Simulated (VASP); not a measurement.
# Ga2TeS5 (F-43m) in VASP: a series of runs, part 2 of 2

VASP 6.6.1.

### 3 Relaxation of cell and atoms, PBE

This run uses another cell than the first one, of 27.45 Å³/atom.

File INCAR:

```
SYSTEM = Ga2TeS5
ALGO = Normal ; EDIFF = 1E-7
EDIFFG = -0.08 ; ENCUT = 500
GGA = PE ; GGA_COMPAT = .FALSE.
IBRION = 2 ; ISIF = 3
ISMEAR = 0 ; LASPH = .TRUE.
LCHARG = .FALSE. ; LREAL = .FALSE.
LWAVE = .FALSE. ; NELM = 120
NELMIN = 4 ; NSW = 36
PREC = Accurate ; SIGMA = 0.15
```

File KPOINTS:

```
k-points
0
G
  2 2 2
  0 0 0
```

File POSCAR:

```
Ga2TeS5
1.0
    0.0000000000      4.7886555200      4.7886555200
    4.7886555200      0.0000000000      4.7886555200
    4.7886555200      4.7886555200      0.0000000000
Ga Te S
2 1 5
Direct
    0.0000000000      0.0000000000      0.0000000000
    0.7500000000      0.7500000000      0.7500000000
    0.2500000000      0.2500000000      0.2500000000
    0.5000000000      0.5000000000      0.5000000000
    0.6297189900      0.6297189900      0.6297189900
    0.6297189900      0.6297189900      0.1108430300
    0.6297189900      0.1108430300      0.6297189900
    0.1108430300      0.6297189900      0.6297189900
```

Potentials or basis: VASP PAW PBE potentials, release 64 (Ga_d, Te, S).

Run with:

```sh
$ cat potpaw_PBE.64/Ga_d/POTCAR potpaw_PBE.64/Te/POTCAR potpaw_PBE.64/S/POTCAR > POTCAR
$ mpirun -np 1 vasp_std > vasp.out
```

OUTCAR:

```text
SYSTEM = Ga2TeS5
   EDIFF = 1E-7
   EDIFFG = -0.08
   ENCUT = 500
   GGA = PE
   IBRION = 2
   ISIF = 3
   ISMEAR = 0
   LASPH = .TRUE.
   LREAL = .FALSE.
   NELM = 120
   NELMIN = 4
   NSW = 36
   PREC = Accurate

 ion  position               nearest neighbor table
   1  0.000  0.000  0.000-
   2  0.750  0.750  0.750-   5 2.00   6 2.00   7 2.00   8 2.00
   3  0.250  0.250  0.250-
   4  0.500  0.500  0.500-   6 2.15   7 2.15   8 2.15   5 2.15
   5  0.630  0.630  0.630-   2 2.00   4 2.15
   6  0.630  0.630  0.111-   2 2.00   4 2.15
   7  0.630  0.111  0.630-   2 2.00   4 2.15
   8  0.111  0.630  0.630-   2 2.00   4 2.15

  LATTYP: Found a face centered cubic cell.
 ALAT       =     9.5773110400

  Lattice vectors:

 A1 = (   0.0000000000,   4.7886555200,   4.7886555200)
 A2 = (   4.7886555200,   0.0000000000,   4.7886555200)
 A3 = (   4.7886555200,   4.7886555200,   0.0000000000)

Analysis of symmetry for initial positions (statically):
=====================================================================
 Subroutine PRICEL returns:
 Original cell was already a primitive cell.

 Routine SETGRP: Setting up the symmetry group for a
[... 147 lines left out ...]
 NGX is ok and might be reduce to    50

--------------------------------------- Ionic step        1  -------------------------------------------

 number of electron      61.9999977 magnetization

 Free energy of the ion-electron system (eV)
  ---------------------------------------------------
  ext. energy  EPLUGINS =         0.00000000
  ---------------------------------------------------
  free energy    TOTEN  =       -21.62959682 eV

  energy without entropy =      -21.52229853  energy(sigma->0) =      -21.57594767

------------------------ aborting loop because EDIFF is reached ----------------------------------------

  FORCE on cell =-STRESS in cart. coord.  units (eV):
  Direction    XX          YY          ZZ          XY          YZ          ZX
  --------------------------------------------------------------------------------------
  -------------------------------------------------------------------------------------
  Total       14.1745747     14.1745747     14.1745747      0.0000000     -0.0000000      0.0000000
  in kB      103.4069748    103.4069748    103.4069748      0.0000000     -0.0000000      0.0000000
  external PRESSURE =     103.4069748 kB  Pullay stress =       0.0000000 kB
[... 197 lines left out ...]
--------------------------------------- Ionic step        6  -------------------------------------------

 number of electron      62.0000028 magnetization

 Free energy of the ion-electron system (eV)
  ---------------------------------------------------
  ext. energy  EPLUGINS =         0.00000000
  ---------------------------------------------------
  free energy    TOTEN  =       -24.10877378 eV

  energy without entropy =      -23.94336247  energy(sigma->0) =      -24.02606813

 E-fermi :   0.9023     XC(G=0):  -7.6304

 val. band max:        0.8363819871   @ k =   0.5000   0.5000   0.0000
 cond. band min:       0.9607288261   @ k =   0.5000   0.0000   0.0000
 fundamental gap:      0.1243468390
 Fermi energy:         0.9022886998

 k-point     1 :       0.0000    0.0000    0.0000
  band No.  band energies     occupation
      1     -15.9097      2.00000
      2     -14.5744      2.00000
      3     -14.5744      2.00000
      4     -14.5744      2.00000
      5     -14.5735      2.00000
      6     -14.5735      2.00000
[... 144 lines left out ...]
  FREE ENERGIE OF THE ION-ELECTRON SYSTEM (eV)
  ---------------------------------------------------
  free  energy   TOTEN  =       -24.1087737777 eV

  energy  without entropy=      -23.9433624740  energy(sigma->0) =      -24.02606813

 reached required accuracy - stopping structural energy minimisation
```

CONTCAR:

```text
Ga2TeS5
   1.00000000000000
     0.0000000000000000    5.1325769989584860    5.1325769989584860
     5.1325769989584860   -0.0000000000000000    5.1325769989584860
     5.1325769989584860    5.1325769989584860    0.0000000000000000
  Ga              Te              S
     2     1     5
Direct
     1.0000000000000000    0.0000000000000000    0.0000000000000000
     0.7500000000000000    0.7500000000000000    0.7500000000000000
     0.2500000000000000    0.2500000000000000    0.2500000000000000
     0.5000000000000000    0.5000000000000000    0.5000000000000000
     0.6180654225818879    0.6180654225818879    0.6180654225818879
     0.6180654225818879    0.6180654225818879    0.1458037322543367
     0.6180654225818879    0.1458037322543367    0.6180654225818879
     0.1458037322543367    0.6180654225818879    0.6180654225818879

  0.00000000E+00  0.00000000E+00  0.00000000E+00
  0.00000000E+00  0.00000000E+00  0.00000000E+00
  0.00000000E+00  0.00000000E+00  0.00000000E+00
  0.00000000E+00  0.00000000E+00  0.00000000E+00
  0.00000000E+00  0.00000000E+00  0.00000000E+00
  0.00000000E+00  0.00000000E+00  0.00000000E+00
  0.00000000E+00  0.00000000E+00  0.00000000E+00
  0.00000000E+00  0.00000000E+00  0.00000000E+00
```

Wall time 5 min (1 thread of Intel Xeon (Emerald Rapids), shared host); peak memory 0.37 GiB.

Results:

```yaml
Free_energy: -24.1088 eV
Relaxed_volume: 33.80 Å³/atom
Relaxed_cell: a = 7.259 Å, b = 7.259 Å, c = 7.259 Å, α = 60.00°, β = 60.00°, γ = 60.00°
Space_group_after_relaxing_to_0.1_Å: F-43m (No. 216)
Energy_gained_by_relaxing: 309.9 meV/atom
Ionic_steps: 6
Pressure_after_relaxing: 0.0 GPa
Largest_force_after_relaxing: 0.027 eV/Å
Band_gap_on_the_k_mesh: zero (bands 31 and 32 overlap by 0.22 eV)
```

Forces on the atoms (eV/Å):
```
Ga   0.000  0.000  0.000
Ga   0.000  0.000  0.000
Te   0.000  0.000  0.000
S    0.000  0.000  0.000
S    0.015  0.015  0.015
S   -0.015 -0.015  0.015
S   -0.015  0.015 -0.015
S    0.015 -0.015 -0.015
```

The path:
| step | energy change (eV) | largest force (eV/Å) | pressure (GPa) | volume (Å³) |
| --- | --- | --- | --- | --- |
| 1 | 0.0000 | 4.9394 | 10.34 | 219.62 |
| 2 | -2.4326 | 0.2684 | -0.49 | 280.89 |
| 3 | -2.4717 | 0.0109 | 0.49 | 265.23 |
| 4 | -2.4765 | 0.1101 | 0.16 | 269.73 |
| 5 | -2.4767 | 0.0892 | 0.24 | 268.66 |
| 6 | -2.4792 | 0.0266 | 0.03 | 270.42 |

Final structure:
```
Ga Te S
1.0
     0.00000    5.13258    5.13258
     5.13258    0.00000    5.13258
     5.13258    5.13258    0.00000
Ga Te S
2 1 5
Cartesian
  0.0000 5.1326 5.1326
  7.6989 7.6989 7.6989
  2.5663 2.5663 2.5663
  5.1326 5.1326 5.1326
  6.3445 6.3445 6.3445
  3.9206 3.9206 6.3445
  3.9206 6.3445 3.9206
  6.3445 3.9206 3.9206
```

Levels at points of the mesh, in eV from the Fermi level:
```csv
k point,band 28,band 29,band 30,band 31,band 32,band 33,band 34,band 35,band 36,band 37
"(0.00, 0.00, 0.00)",-0.18,-0.18,-0.16,-0.16,-0.16,1.11,1.11,1.11,2.66,2.66
"(0.50, 0.00, 0.00)",-0.74,-0.23,-0.17,0.06,0.06,1.67,2.12,2.12,2.39,2.52
"(0.50, 0.50, 0.00)",-0.54,-0.30,-0.18,-0.07,-0.07,0.55,2.29,2.29,2.29,3.13
```

Caveat: the k points lie up to 0.53 Å⁻¹ apart in the final cell; the volume moved by over 15 % at a fixed basis, so the end points are rough; spin-orbit coupling is left out, which moves the levels of the heavy elements.

### 4 Single point, PBE

This run uses another cell than the first one, of 34.16 Å³/atom.

File INCAR:

```
SYSTEM = Ga2TeS5
  PREC = Accurate
  ENCUT = 500
  EDIFF = 1E-6
  ISMEAR = 0
  SIGMA = 0.15
  LREAL = .FALSE.
  LASPH = .TRUE.
  NELM = 120
  ALGO = Normal
  ISIF = 2
  LWAVE = .FALSE.
  LCHARG = .FALSE.
  GGA = PE
  NBANDS = 41
  GGA_COMPAT = .FALSE.
```

File KPOINTS:

```
Automatic mesh
0
G
  2 2 2
  0 0 0
```

File POSCAR:

```
Ga2TeS5
1.0
    0.0000000000      5.1504275454      5.1504275454
    5.1504275454      0.0000000000      5.1504275454
    5.1504275454      5.1504275454      0.0000000000
Ga Te S
2 1 5
Direct
    0.0000000000      0.0000000000      0.0000000000
    0.7500000000      0.7500000000      0.7500000000
    0.2500000000      0.2500000000      0.2500000000
    0.5000000000      0.5000000000      0.5000000000
    0.6186382301      0.6186382301      0.6186382301
    0.6186382301      0.6186382301      0.1440853097
    0.6186382301      0.1440853097      0.6186382301
    0.1440853097      0.6186382301      0.6186382301
```

Run with:

```sh
$ cat potpaw_PBE.64/Ga_d/POTCAR potpaw_PBE.64/Te/POTCAR potpaw_PBE.64/S/POTCAR > POTCAR
$ mpirun -np 1 vasp_std > vasp.out
```

It took 72 s on 1 thread of Intel Xeon 8481C, shared host; peak memory 0.4 GiB.

The run converged. Its results:

```
Free energy            : -24.1216 eV
Pressure               : -0.3 GPa
Largest force          : 0.088 eV/Å
Band gap on the k mesh : zero (bands 31 and 32 overlap by 0.22 eV)
```

Forces on the atoms (eV/Å):
```
Ga   0.000  0.000  0.000
Ga   0.000  0.000  0.000
Te   0.000  0.000  0.000
S    0.000  0.000  0.000
S   -0.051 -0.051 -0.051
S    0.051  0.051 -0.051
S    0.051 -0.051  0.051
S   -0.051  0.051  0.051
```

Levels at points of the mesh, in eV from the Fermi level:
| k point | band 29 | band 30 | band 31 | band 32 | band 33 | band 34 | band 35 | band 36 |
| --- | --- | --- | --- | --- | --- | --- | --- | --- |
| (0.00, 0.00, 0.00) | -0.17 | -0.16 | -0.16 | -0.16 | 1.09 | 1.09 | 1.09 | 2.63 |
| (0.50, 0.00, 0.00) | -0.23 | -0.17 | 0.06 | 0.06 | 1.62 | 2.08 | 2.08 | 2.37 |
| (0.50, 0.50, 0.00) | -0.31 | -0.18 | -0.07 | -0.07 | 0.49 | 2.28 | 2.28 | 2.29 |

Caveat: the k points lie up to 0.53 Å⁻¹ apart; spin-orbit coupling is left out, which moves the levels of the heavy elements.

### 5 Overview

```csv
task,cell,gap on the mesh (eV),pressure (GPa),largest force (eV/Å)
single point,"a = 7.728 Å, angles 60.0°, 8 atoms, atomic positions A",none,0.2,0.01
relaxation of cell and atoms,"relaxed from a = 6.772 Å, angles 60.0°, 8 atoms, atomic positions B",none,0.0,0.03
single point,"a = 7.284 Å, angles 60.0°, 8 atoms, atomic positions C",none,-0.3,0.09
```

Alike in all rows: level PBE; potentials or basis VASP PAW PBE potentials, release 64 (Ga_d, Te, S); no spin polarisation; k mesh 2 × 2 × 2; cutoff (eV) 500; smearing gaussian 0.15 eV.

Caveats: all runs use coarse meshes; spin-orbit coupling is left out, which moves the levels of the heavy elements; the volume moved by over 15 % at a fixed basis, so the end points are rough (at least some runs).

Absolute energies hang on the potentials; compare differences alone.

The gap in the log of VASP goes by the Fermi energy; the results here count the filled bands.